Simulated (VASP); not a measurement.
A run of VASP 6.6.1:

File INCAR:

```
SYSTEM = CsCl
PREC = Accurate ; ENCUT = 400
EDIFF = 1E-6 ; ISMEAR = 0
SIGMA = 0.01 ; LREAL = .FALSE.
LASPH = .TRUE. ; NELM = 120
ALGO = Normal ; ISIF = 2
LWAVE = .FALSE. ; LCHARG = .FALSE.
LDIPOL = .TRUE. ; IDIPOL = 3
DIPOL = 0.5 0.5 0.333 ; GGA = PE
NBANDS = 15 ; GGA_COMPAT = .FALSE.
NELMDL = -8
```

Contents of KPOINTS:

```
regular mesh
0
G
  6 6 1
  0 0 0
```

Contents of POSCAR:

```
CsCl
1.0
    5.7080091046      0.0000000000      0.0000000000
   -2.8540045523      4.9432808896      0.0000000000
    0.0000000000      0.0000000000     24.6000000000
Cs Cl
1 1
Direct
    0.3333333333      0.6666666667      0.3334301766
    0.6666666667      0.3333333333      0.3332364900
```

Potentials or basis: VASP PAW PBE potentials, release 64 (Cs_sv, Cl).

The run is started by

```console
$ cat potpaw_PBE.64/Cs_sv/POTCAR potpaw_PBE.64/Cl/POTCAR > POTCAR
$ mpirun -np 1 vasp_std > vasp.out
```

Hardware: 1 thread of Intel(R) Xeon(R) Processor (Emerald Rapids) (shared host).

Estimate the wall time of this run.

It took 2.1 min on 1 thread of Intel(R) Xeon(R) Processor (Emerald Rapids), on a shared host, peak memory 0.52 GiB. Counts: scf iterations 25, k points 7.
